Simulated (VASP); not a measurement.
Here is a VASP 6.6.1 calculation.

File INCAR:

```
PREC = Accurate ; ENCUT = 600
EDIFF = 1E-6 ; ISMEAR = -1
SIGMA = 0.15 ; LREAL = False
LASPH = True ; NELM = 80
ALGO = Fast ; ISIF = 3
LWAVE = False ; LCHARG = False
GGA = PS ; IBRION = 2
NSW = 80 ; EDIFFG = -0.001
```

KPOINTS

```
Automatic mesh
0
Gamma
  9 9 8
```

The input POSCAR:

```
CoSn
1.0
    5.2197175453      0.0000000000      0.0000000000
   -2.6098587727      4.5204079948      0.0000000000
    0.0000000000      0.0000000000      4.1684711704
Co Sn
3 3
Direct
    0.0000000000      0.5000000000      0.0000000000
    0.5000000000      0.5000000000      0.0000000000
    0.5000000000      0.0000000000      0.0000000000
    0.6666666667      0.3333333333      0.5000000000
    0.3333333333      0.6666666667      0.5000000000
    0.0000000000      0.0000000000      0.0000000000
```

Potentials or basis: VASP PAW PBE potentials, release 64 (Co, Sn_d).

The run is started by

```sh
$ cat potpaw_PBE.64/Co/POTCAR potpaw_PBE.64/Sn_d/POTCAR > POTCAR
$ mpirun -np 1 vasp_std > vasp.out
```

Task: Predict the band gap on the k mesh.

Result: Zero (an odd number of electrons rules out a gap without spin polarisation).

Task: What does it give for the relaxed volume?

Result: 16.43 Å³/atom.

Task: Predict the space group after relaxing (to 0.1 Å).

Result: P6/mmm (No. 191).

Final structure:
```
Co Sn
1.0
     5.21181    0.00000    0.00000
    -2.60591    4.51356    0.00000
     0.00000    0.00000    4.19038
Co Sn
3 3
Direct
  0.00000 0.50000 0.00000
  0.50000 0.50000 0.00000
  0.50000 0.00000 0.00000
  0.66667 0.33333 0.50000
  0.33333 0.66667 0.50000
  0.00000 0.00000 0.00000
```

Caveat: the PAW data sets were made with another functional, which shifts forces and pressure a little; spin-orbit coupling is left out, which moves the levels of the heavy elements; the run has no spin polarisation. Spin polarisation is off, so any magnetic state and its effect on volume and gap are missing.

A run of the PBEsol cell relaxation behind this (6 atoms in its input) took 20 min of wall time on one MPI rank of Intel Xeon 6975P-C (Granite Rapids). The host was shared, so the time is rough.
